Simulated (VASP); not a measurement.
# ZrO2 (P4_2/nmc) in VASP: notebook

ZrO2 is run at these levels: PBEsol; tasks: vibrations by perturbation theory.

Everything below comes from runs of VASP 6.6.1. Logs are shortened: lines on timing, memory, paths and dates and some standing lists are left out, and cuts for length are marked.

## 1. The cell of the first run

The structure is tetragonal, space group P4_2/nmc (No. 137). Conventional cell: a = 3.520 Å, b = 3.520 Å, c = 5.019 Å, α = 90.00°, β = 90.00°, γ = 90.00°. Within 2.7 Å of Zr (site symmetry -4m2) lie 8 O at 2.07 to 2.26 Å. O (site symmetry 2mm) has 4 Zr at 2.07 to 2.26 Å and 6 O at 2.51 Å within 2.7 Å.

## 2. Vibrations by perturbation theory, PBEsol

INCAR reads:

```
PREC = Accurate
ENCUT = 600
EDIFF = 1E-8
ISMEAR = 0
SIGMA = 0.01
LREAL = F
LASPH = T
NELM = 120
ALGO = Normal
ISIF = 2
LWAVE = F
LCHARG = F
GGA = PS
NBANDS = 33
IBRION = 8
NSW = 1
LEPSILON = T
GGA_COMPAT = F
```

KPOINTS reads:

```
regular mesh
0
Gamma
  6 6 6
```

POSCAR reads:

```
ZrO2
1.0
    3.5196611189      0.0000000000      0.0000000000
    0.0000000000      3.5196611189      0.0000000000
    0.0000000000      0.0000000000      5.0194302003
Zr O
2 4
Direct
    0.0000000000      0.0000000000      0.0000000000
    0.5000000000      0.5000000000      0.5000000000
    0.0000000000      0.5000000000      0.2179523472
    0.0000000000      0.5000000000      0.7179523472
    0.5000000000      0.0000000000      0.2820476528
    0.5000000000      0.0000000000      0.7820476528
```

Potentials or basis: VASP PAW PBE potentials, release 64 (Zr_sv, O).

Launch:

```sh
cat potpaw_PBE.64/Zr_sv/POTCAR potpaw_PBE.64/O/POTCAR > POTCAR
mpirun -np 1 vasp_std > vasp.out
```

OUTCAR:

```text
PREC = Accurate
   ENCUT = 600
   EDIFF = 1E-8
   ISMEAR = 0
   LREAL = F
   LASPH = T
   NELM = 120
   ISIF = 2
   GGA = PS
   IBRION = 8
   NSW = 1
   LEPSILON = T

 ion  position               nearest neighbor table
   1  0.000  0.000  0.000-   3 2.07   6 2.07   3 2.07   6 2.07   5 2.26   4 2.26   5 2.26   4 2.26
                             2 3.53   2 3.53   2 3.53   2 3.53   2 3.53   2 3.53   2 3.53   2 3.53
   2  0.500  0.500  0.500-   4 2.07   5 2.07   5 2.07   4 2.07   3 2.26   6 2.26   3 2.26   6 2.26
                             1 3.53   1 3.53   1 3.53   1 3.53   1 3.53   1 3.53   1 3.53   1 3.53
   3  0.000  0.500  0.218-   1 2.07   1 2.07   2 2.26   2 2.26
   4  0.000  0.500  0.718-   2 2.07   2 2.07   1 2.26   1 2.26
   5  0.500  0.000  0.282-   2 2.07   2 2.07   1 2.26   1 2.26
   6  0.500  0.000  0.782-   1 2.07   1 2.07   2 2.26   2 2.26

  LATTYP: Found a simple tetragonal cell.
 ALAT       =     3.5196611189
 C/A-ratio  =     1.4261117848

  Lattice vectors:

 A1 = (   3.5196611189,   0.0000000000,   0.0000000000)
 A2 = (   0.0000000000,   3.5196611189,   0.0000000000)
 A3 = (   0.0000000000,   0.0000000000,   5.0194302003)

Analysis of symmetry for initial positions (statically):
=====================================================================
[... 1206 lines left out ...]
  1Z     0.000000    0.000000  -28.351990    0.000000    0.000000   17.583479    0.000000    0.000000    5.302777    0.000000    0.000000    0.081478    0.000000    0.000000    0.081478    0.000000    0.000000    5.302777
  2X     0.436358    0.000000    0.000000  -10.380946    0.000000    0.000000    0.075298    0.000000    0.000000    8.221728    0.000000    0.000000    0.878129    0.000000    0.000000    0.769433    0.000000    0.000000
  2Y     0.000000    0.436358    0.000000    0.000000  -10.380946    0.000000    0.000000    0.769433    0.000000    0.000000    0.878129    0.000000    0.000000    8.221728    0.000000    0.000000    0.075298    0.000000
  2Z     0.000000    0.000000   17.583479    0.000000    0.000000  -28.351990    0.000000    0.000000    0.081478    0.000000    0.000000    5.302777    0.000000    0.000000    5.302777    0.000000    0.000000    0.081478
  3X     0.867266    0.000000    0.000000    0.068395    0.000000    0.000000   -9.118444    0.000000    0.000000    1.096748    0.000000    0.000000    6.653384    0.000000    0.000000    0.432649    0.000000    0.000000
  3Y     0.000000    8.216691    0.000000    0.000000    0.773934    0.000000    0.000000  -18.424303    0.000000    0.000000    1.087617    0.000000    0.000000    7.916488    0.000000    0.000000    0.429574    0.000000
  3Z     0.000000    0.000000    5.299474    0.000000    0.000000    0.079293    0.000000    0.000000  -15.042590    0.000000    0.000000   10.796906    0.000000    0.000000   -2.279351    0.000000    0.000000    1.146267
  4X     0.773934    0.000000    0.000000    8.216691    0.000000    0.000000    1.087617    0.000000    0.000000  -18.424303    0.000000    0.000000    0.429574    0.000000    0.000000    7.916488    0.000000    0.000000
  4Y     0.000000    0.068395    0.000000    0.000000    0.867266    0.000000    0.000000    1.096748    0.000000    0.000000   -9.118444    0.000000    0.000000    0.432649    0.000000    0.000000    6.653384    0.000000
  4Z     0.000000    0.000000    0.079293    0.000000    0.000000    5.299474    0.000000    0.000000   10.796906    0.000000    0.000000  -15.042590    0.000000    0.000000    1.146267    0.000000    0.000000   -2.279351
  5X     0.068395    0.000000    0.000000    0.867266    0.000000    0.000000    6.653384    0.000000    0.000000    0.432649    0.000000    0.000000   -9.118444    0.000000    0.000000    1.096748    0.000000    0.000000
  5Y     0.000000    0.773934    0.000000    0.000000    8.216691    0.000000    0.000000    7.916488    0.000000    0.000000    0.429574    0.000000    0.000000  -18.424303    0.000000    0.000000    1.087617    0.000000
  5Z     0.000000    0.000000    0.079293    0.000000    0.000000    5.299474    0.000000    0.000000   -2.279351    0.000000    0.000000    1.146267    0.000000    0.000000  -15.042590    0.000000    0.000000   10.796906
  6X     8.216691    0.000000    0.000000    0.773934    0.000000    0.000000    0.429574    0.000000    0.000000    7.916488    0.000000    0.000000    1.087617    0.000000    0.000000  -18.424303    0.000000    0.000000
  6Y     0.000000    0.867266    0.000000    0.000000    0.068395    0.000000    0.000000    0.432649    0.000000    0.000000    6.653384    0.000000    0.000000    1.096748    0.000000    0.000000   -9.118444    0.000000
  6Z     0.000000    0.000000    5.299474    0.000000    0.000000    0.079293    0.000000    0.000000    1.146267    0.000000    0.000000   -2.279351    0.000000    0.000000   10.796906    0.000000    0.000000  -15.042590

 Eigenvectors and eigenvalues of the dynamical matrix
 ----------------------------------------------------

   1 f  =   21.142963 THz   132.845155 2PiTHz  705.253334 cm-1    87.440230 meV
             X         Y         Z           dx          dy          dz
      0.000000  0.000000  0.000000     0.000000    0.000000    0.000000
      1.759831  1.759831  2.509715    -0.000000   -0.000000    0.000000
      0.000000  1.759831  1.093997    -0.000000   -0.000000   -0.500000
      0.000000  1.759831  3.603712     0.000000   -0.000000    0.500000
      1.759831  0.000000  1.415719     0.000000    0.000000   -0.500000
      1.759831  0.000000  3.925434    -0.000000   -0.000000    0.500000
[... 145 lines left out ...]
  18 f/i=    0.004446 THz     0.027936 2PiTHz    0.148306 cm-1     0.018388 meV
             X         Y         Z           dx          dy          dz
      0.000000  0.000000  0.000000    -0.258566    0.550508   -0.000000
      1.759831  1.759831  2.509715    -0.258566    0.550508   -0.000000
      0.000000  1.759831  1.093997    -0.108466    0.230747   -0.000000
      0.000000  1.759831  3.603712    -0.108379    0.230932   -0.000000
      1.759831  0.000000  1.415719    -0.108466    0.230747   -0.000000
      1.759831  0.000000  3.925434    -0.108379    0.230932   -0.000000

--------------------------------------------------------------------------------------------------------

 MACROSCOPIC STATIC DIELECTRIC TENSOR IONIC CONTRIBUTION
 ------------------------------------------------------
          27.356859    -0.000000     0.000000
          -0.000000    27.356859    -0.000000
           0.000000    -0.000000    15.370545
 ------------------------------------------------------

 ELASTIC MODULI CONTR FROM IONIC RELAXATION (kBar)
 Direction    XX          YY          ZZ          XY          YZ          ZX
 --------------------------------------------------------------------------------
 XX        -782.3363    374.0955   -491.3464      0.0000      0.0000     -0.0000
 YY         374.0955   -782.3363   -491.3464      0.0000     -0.0000      0.0000
 ZZ        -491.3464   -491.3464  -1182.7394      0.0000     -0.0000      0.0000
 XY           0.0000      0.0000      0.0000      0.0000      0.0000      0.0000
 YZ           0.0000     -0.0000     -0.0000      0.0000   -635.6905      0.0000
 ZX          -0.0000      0.0000      0.0000      0.0000     -0.0000   -657.3073
 --------------------------------------------------------------------------------

 PIEZOELECTRIC TENSOR IONIC CONTR  for field in x, y, z        (C/m^2)
          XX          YY          ZZ          XY          YZ          ZX
  --------------------------------------------------------------------------------
  x     0.00000    -0.00000     0.00000     0.00000    -0.00000     0.00000
  y    -0.00000     0.00000    -0.00000     0.00000     0.00000     0.00000
  z     0.00000     0.00000     0.00000     0.00000     0.00000     0.00000
```

OSZICAR:

```text
N       E                     dE             d eps       ncg     rms          rms(c)
DAV:   1     0.460289678411E+03    0.46029E+03   -0.29949E+04  2640   0.168E+03
DAV:   2    -0.388799946947E+02   -0.49917E+03   -0.47269E+03  3258   0.432E+02
DAV:   3    -0.694605505154E+02   -0.30581E+02   -0.30370E+02  3850   0.101E+02
DAV:   4    -0.709686054184E+02   -0.15081E+01   -0.15062E+01  3828   0.176E+01
[... 340 lines left out ...]
RMM:  30    -0.377078848258E+00   -0.29877E-08   -0.76940E-07  8201   0.372E-04    0.452E-07
RMM:  31    -0.377078849093E+00   -0.83487E-09   -0.76891E-07  8129   0.372E-04    0.475E-07
RMM:  32    -0.377078850174E+00   -0.10811E-08   -0.78238E-07  8099   0.372E-04    0.490E-07
RMM:  33    -0.377078851119E+00   -0.94499E-09   -0.80098E-07  8086   0.372E-04    0.480E-07
 Linear response finished
```

It took 34 min on 1 thread of Intel Xeon 6975P-C (Granite Rapids), shared host; peak memory 0.59 GiB.

Results:

```
Electronic dielectric tensor (diagonal)                 : 5.78, 5.78, 5.45
Born charges (mean of the diagonal)                     : Zr +5.61; O -2.81 e
Highest phonon frequency at Γ, LO-TO splitting left out : 705 cm⁻¹
```

Phonon frequencies in cm⁻¹ (negative: imaginary):
| q point | frequencies |
| --- | --- |
| (0.000, 0.000, 0.000) | 0 0 0 160 160 212 212 230 351 355 453 453 517 517 626 675 675 705 |

Electronic dielectric tensor:
```
5.78 0.00 0.00
0.00 5.78 0.00
0.00 0.00 5.45
```

Born effective charge tensors (e):
atom 1, Zr
```
5.75 0.00 0.00
0.00 5.75 0.00
0.00 0.00 5.33
```
atom 2, Zr
```
5.75 0.00 0.00
0.00 5.75 0.00
0.00 0.00 5.33
```
atom 3, O
```
-2.35  0.00  0.00
 0.00 -3.40  0.00
 0.00  0.00 -2.67
```
atom 4, O
```
-3.40  0.00  0.00
 0.00 -2.35  0.00
 0.00  0.00 -2.67
```
atom 5, O
```
-2.35  0.00  0.00
 0.00 -3.40  0.00
 0.00  0.00 -2.67
```
atom 6, O
```
-3.40  0.00  0.00
 0.00 -2.35  0.00
 0.00  0.00 -2.67
```

Caveat: the cell stands under pressure or tension, which shifts response properties; the PAW data sets were made with another functional, which shifts forces and pressure a little.

## 3. Vibrations by perturbation theory, PBEsol

This run uses another cell than the first one, of 10.91 Å³/atom.

INCAR reads:

```
SYSTEM = ZrO2
ALGO = Normal
EDIFF = 1E-8
ENCUT = 600
GGA = PS
GGA_COMPAT = .False.
IBRION = 8
ISIF = 2
ISMEAR = 0
LASPH = .True.
LCHARG = .False.
LEPSILON = .True.
LREAL = .False.
LWAVE = .False.
NBANDS = 33
NELM = 120
NSW = 1
PREC = Accurate
SIGMA = 0.01
```

KPOINTS reads:

```
k-points
0
Gamma
  6 6 6
  0 0 0
```

POSCAR reads:

```
ZrO2
1.0
    3.5700044016      0.0000000000      0.0000000000
    0.0000000000      3.5700044016      0.0000000000
    0.0000000000      0.0000000000      5.1384332559
Zr O
2 4
Direct
    0.0000000000      0.0000000000      0.0000000000
    0.5000000000      0.5000000000      0.5000000000
    0.0000000000      0.5000000000      0.2051858016
    0.0000000000      0.5000000000      0.7051858016
    0.5000000000      0.0000000000      0.2948141984
    0.5000000000      0.0000000000      0.7948141984
```

Potentials or basis: VASP PAW PBE potentials, release 64 (Zr_sv, O).

Launch:

```sh
cat potpaw_PBE.64/Zr_sv/POTCAR potpaw_PBE.64/O/POTCAR > POTCAR
mpirun -np 1 vasp_std > vasp.out
```

OUTCAR:

```text
SYSTEM = ZrO2
   EDIFF = 1E-8
   ENCUT = 600
   GGA = PS
   IBRION = 8
   ISIF = 2
   ISMEAR = 0
   LASPH = .True.
   LEPSILON = .True.
   LREAL = .False.
   NELM = 120
   NSW = 1
   PREC = Accurate

 ion  position               nearest neighbor table
   1  0.000  0.000  0.000-   3 2.07   6 2.07   3 2.07   6 2.07   5 2.34   4 2.34   5 2.34   4 2.34
                             2 3.60   2 3.60   2 3.60   2 3.60   2 3.60   2 3.60   2 3.60   2 3.60
   2  0.500  0.500  0.500-   4 2.07   5 2.07   5 2.07   4 2.07   3 2.34   6 2.34   3 2.34   6 2.34
                             1 3.60   1 3.60   1 3.60   1 3.60   1 3.60   1 3.60   1 3.60   1 3.60
   3  0.000  0.500  0.205-   1 2.07   1 2.07   2 2.34   2 2.34
   4  0.000  0.500  0.705-   2 2.07   2 2.07   1 2.34   1 2.34
   5  0.500  0.000  0.295-   2 2.07   2 2.07   1 2.34   1 2.34
   6  0.500  0.000  0.795-   1 2.07   1 2.07   2 2.34   2 2.34

[... 1235 lines left out ...]

 Eigenvectors and eigenvalues of the dynamical matrix
 ----------------------------------------------------

   1 f  =   19.650865 THz   123.470024 2PiTHz  655.482291 cm-1    81.269410 meV
             X         Y         Z           dx          dy          dz
      0.000000  0.000000  0.000000    -0.000000   -0.000000   -0.000000
      1.785002  1.785002  2.569217     0.000000    0.000000   -0.000000
      0.000000  1.785002  1.054334     0.000000    0.000000   -0.500000
      0.000000  1.785002  3.623550    -0.000000    0.000000    0.500000
      1.785002  0.000000  1.514883    -0.000000   -0.000000   -0.500000
      1.785002  0.000000  4.084100     0.000000   -0.000000    0.500000
[... 145 lines left out ...]
  18 f/i=    0.012702 THz     0.079809 2PiTHz    0.423692 cm-1     0.052531 meV
             X         Y         Z           dx          dy          dz
      0.000000  0.000000  0.000000     0.590658   -0.149375    0.000000
      1.785002  1.785002  2.569217     0.590658   -0.149375    0.000000
      0.000000  1.785002  1.054334     0.245212   -0.062429    0.000000
      0.000000  1.785002  3.623550     0.246856   -0.062013    0.000000
      1.785002  0.000000  1.514883     0.245212   -0.062429    0.000000
      1.785002  0.000000  4.084100     0.246856   -0.062013    0.000000

--------------------------------------------------------------------------------------------------------

 MACROSCOPIC STATIC DIELECTRIC TENSOR IONIC CONTRIBUTION
 ------------------------------------------------------
          47.404604     0.000000    -0.000000
           0.000000    47.404604    -0.000000
          -0.000000    -0.000000    14.228962
 ------------------------------------------------------

 ELASTIC MODULI CONTR FROM IONIC RELAXATION (kBar)
 Direction    XX          YY          ZZ          XY          YZ          ZX
 --------------------------------------------------------------------------------
 XX        -741.4580    245.9837   -558.1701      0.0000     -0.0000      0.0000
 YY         245.9837   -741.4580   -558.1701      0.0000     -0.0000     -0.0000
 ZZ        -558.1701   -558.1701  -1257.5986      0.0000     -0.0000      0.0000
 XY           0.0000      0.0000      0.0000      0.0000      0.0000      0.0000
 YZ          -0.0000     -0.0000     -0.0000      0.0000   -647.9365      0.0000
 ZX           0.0000     -0.0000      0.0000      0.0000      0.0000   -654.4431
 --------------------------------------------------------------------------------

 PIEZOELECTRIC TENSOR IONIC CONTR  for field in x, y, z        (C/m^2)
          XX          YY          ZZ          XY          YZ          ZX
  --------------------------------------------------------------------------------
  x    -0.00000    -0.00000    -0.00000     0.00000     0.00000     0.00000
  y     0.00000    -0.00000     0.00000     0.00000    -0.00000    -0.00000
  z     0.00000    -0.00000    -0.00000     0.00000     0.00000    -0.00000
```

OSZICAR:

```text
N       E                     dE             d eps       ncg     rms          rms(c)
DAV:   1     0.459361878391E+03    0.45936E+03   -0.29624E+04  2640   0.167E+03
DAV:   2    -0.395795929940E+02   -0.49894E+03   -0.47418E+03  3306   0.428E+02
DAV:   3    -0.696744931151E+02   -0.30095E+02   -0.29909E+02  3833   0.100E+02
DAV:   4    -0.711680875288E+02   -0.14936E+01   -0.14919E+01  3848   0.174E+01
[... 340 lines left out ...]
RMM:  20    -0.376343103664E+00   -0.14863E-07    0.13605E-06 10130   0.505E-04    0.515E-07
RMM:  21    -0.376343117286E+00   -0.13623E-07    0.12227E-06  9627   0.504E-04    0.649E-07
RMM:  22    -0.376343126904E+00   -0.96178E-08    0.11309E-06  9622   0.503E-04    0.262E-07
RMM:  23    -0.376343131898E+00   -0.49943E-08    0.10917E-06  9006   0.503E-04    0.202E-07
RMM:  24    -0.376343132126E+00   -0.22807E-09    0.10645E-06  9095   0.502E-04    0.857E-08
 Linear response finished
```

stdout:

```text
POSCAR found type information on POSCAR ZrO
 POSCAR found :  2 types and       6 ions
 scaLAPACK will be used
 -----------------------------------------------------------------------------
|                                                                             |
|                                                                             |
[... 51 lines left out ...]
 first order change of Fermi-energy  -0.84375E-02
 force on displaced ion       3 direction 2 :   0.000 -17.260  -0.000
 Born effective charge ion    3 direction 2 :   0.000  -3.587   0.000
 Linear response progress:
 first order change of Fermi-energy  -0.16488E+00
 force on displaced ion       3 direction 3 :   0.000   0.000 -13.599
 Born effective charge ion    3 direction 3 :   0.000   0.000  -2.523
 Born effective charges drift removed
 Linear response finished
```

It took 66 min on 1 thread of Oxide Virtual Turin-like, shared host; peak memory 0.59 GiB.

What came out:

```yaml
Electronic_dielectric_tensor_diagonal: 5.79, 5.79, 5.24
Born_charges_mean_of_the_diagonal: Zr +5.52; O -2.76 e
Highest_phonon_frequency_at_Γ_LO-TO_splitting_left_out: 655 cm⁻¹
```

Phonon frequencies in cm⁻¹ (negative: imaginary):
```
              q point                                                        frequencies
(0.000, 0.000, 0.000)  0 0 0 137 137 141 141 275 318 337 446 446 455 455 596 649 649 655
```

Electronic dielectric tensor:
```
5.79 0.00 0.00
0.00 5.79 0.00
0.00 0.00 5.24
```

Born effective charge tensors (e):
atom 1, Zr
```
5.75 0.00 0.00
0.00 5.75 0.00
0.00 0.00 5.04
```
atom 2, Zr
```
5.75 0.00 0.00
0.00 5.75 0.00
0.00 0.00 5.04
```
atom 3, O
```
-2.17  0.00  0.00
 0.00 -3.59  0.00
 0.00  0.00 -2.52
```
atom 4, O
```
-3.59  0.00  0.00
 0.00 -2.17  0.00
 0.00  0.00 -2.52
```
atom 5, O
```
-2.17  0.00  0.00
 0.00 -3.59  0.00
 0.00  0.00 -2.52
```
atom 6, O
```
-3.59  0.00  0.00
 0.00 -2.17  0.00
 0.00  0.00 -2.52
```

Caveat: the cell stands under pressure or tension, which shifts response properties; the PAW data sets were made with another functional, which shifts forces and pressure a little.
